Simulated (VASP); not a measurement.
A run of VASP 6.6.1:

Contents of INCAR:

```
PREC     = Accurate       # precision mode
ENCUT    = 520            # plane-wave cutoff, eV
EDIFF    = 1E-6           # SCF threshold, eV
ISMEAR   = 0              # smearing method
SIGMA    = 0.05           # smearing width, eV
LREAL    = Auto         
LASPH    = True           # aspherical terms in the spheres
NELM     = 100            # most SCF steps
ALGO     = Normal         # electronic algorithm
ISIF     = 2              # what is computed and relaxed
LWAVE    = False          # write WAVECAR
LCHARG   = False          # write CHGCAR
GGA      = PE             # functional
NBANDS   = 163            # bands
```

The input KPOINTS:

```
regular mesh
0
Gamma
  1 1 1
```

POSCAR

```
Si
1.0
   10.8600000000      0.0000000000      0.0000000000
    0.0000000000     10.8600000000      0.0000000000
    0.0000000000      0.0000000000     10.8600000000
Si
63
Direct
    0.4977243094      0.0063826888     -0.0063177716
    0.6234432781      0.1265715470      0.1224512891
    0.7436500000      0.2522872007     -0.0063070902
    0.8731868324      0.3754892265      0.1232328729
    0.7494469613      0.0005719153      0.2480209945
    0.8753357274      0.1242477901      0.3741784530
   -0.0020103131      0.0005734807     -0.0005084715
    0.1241545120      0.1242627993      0.1253583794
    0.2491244936      0.2499394107      0.0002707182
    0.3751033149      0.3749241252      0.1247944751
    0.5000909761      0.5009116022      0.0002853591
    0.6257580110      0.6258817680      0.1253702578
    0.7494459484      0.7520431860     -0.0005069061
    0.8749902394      0.8750366483      0.1250273481
    0.2489757827     -0.0008827808      0.2504464088
    0.3750526703      0.1251115101      0.3751957643
    0.4997627072      0.2502632597      0.2499862799
    0.6249221915      0.3749693370      0.3751921731
    0.7509076427      0.5010566298      0.2504457643
    0.8776962247      0.6237100368      0.3763546041
    0.5000909761     -0.0002219153      0.4991516575
    0.6130430018      0.1369874770      0.6225226519
    0.7502585635      0.2499263352      0.4991441068
    0.8747537753      0.3749235727      0.6251410681
    0.7436491713      0.0063734807      0.7477768877
    0.8724131676      0.1265687845      0.8734960405
    0.0004045120      0.5010523941      0.0009627993
    0.1263247698      0.6237069061      0.1277427256
    0.2489758748      0.7496161142      0.0009480663
    0.3745353591      0.8768278085      0.1232359116
    0.0014000921      0.2502593002      0.2514341621
    0.1317416206      0.3717537753      0.3817896869
    0.2522402394      0.4977885820      0.2534454880
    0.3782829650      0.6182186924      0.3818466851
    0.4997529466      0.7486013812      0.2514643646
    0.6257600368      0.8746941989      0.3741828729
    0.0004034070     -0.0008987109      0.4990120626
    0.1251334254      0.1251017495      0.6250870166
    0.2623344383      0.2497527624      0.5123939227
    0.4683398711      0.2817904236      0.7182703499
    0.5002768877      0.4875777164      0.5124876611
    0.6249213628      0.6248723757      0.6250966851
    0.7509069061      0.7496175875      0.4990091160
    0.8731848066      0.8768323204      0.6245750460
    0.2491246777     -0.0002069061      0.7501255985
    0.3725143646      0.1370306630      0.8630337017
    0.6130435543      0.3775397790      0.8630767956
    0.7502587477      0.5009197974      0.7501389503
    0.8753353591      0.6258860037      0.8758174033
    0.0004158379      0.7496118785      0.2504532228
    0.1263249540      0.8723232965      0.3763565378
    0.0033883978      0.4977951197      0.5022695212
    0.1317367403      0.6182802026      0.6283101289
    0.2522391344      0.7466202578      0.5022753223
    0.3751031308      0.8752699816      0.6251401473
   -0.0000627993      0.2502596685      0.7498055249
    0.1251356354      0.3749788214      0.8749607735
    0.2623306630      0.4876771639      0.7503077348
    0.3750528545      0.6248684162      0.8749520258
    0.4997627993      0.7500796501      0.7498022099
    0.6234441068      0.8776144567      0.8734932781
    0.0013974217      0.7486342541      0.7498076427
    0.1241556169      0.8747063536      0.8758034991
```

Potentials or basis: VASP PAW PBE potentials, release 64 (Si).

Launch:

```console
$ cat potpaw_PBE.64/Si/POTCAR > POTCAR
$ mpirun -np 1 vasp_gam > vasp.out
```

Hardware: 1 thread of Intel(R) Xeon(R) Platinum 8559C (Emerald Rapids), with other jobs on the host.

**Question.** How long does it take, and how much memory?

**Answer.** Run time: 4.7 min on 1 thread of Intel(R) Xeon(R) Platinum 8559C (Emerald Rapids), on a shared host, peak memory 0.99 GiB. Counts: scf iterations 15, k points 1.
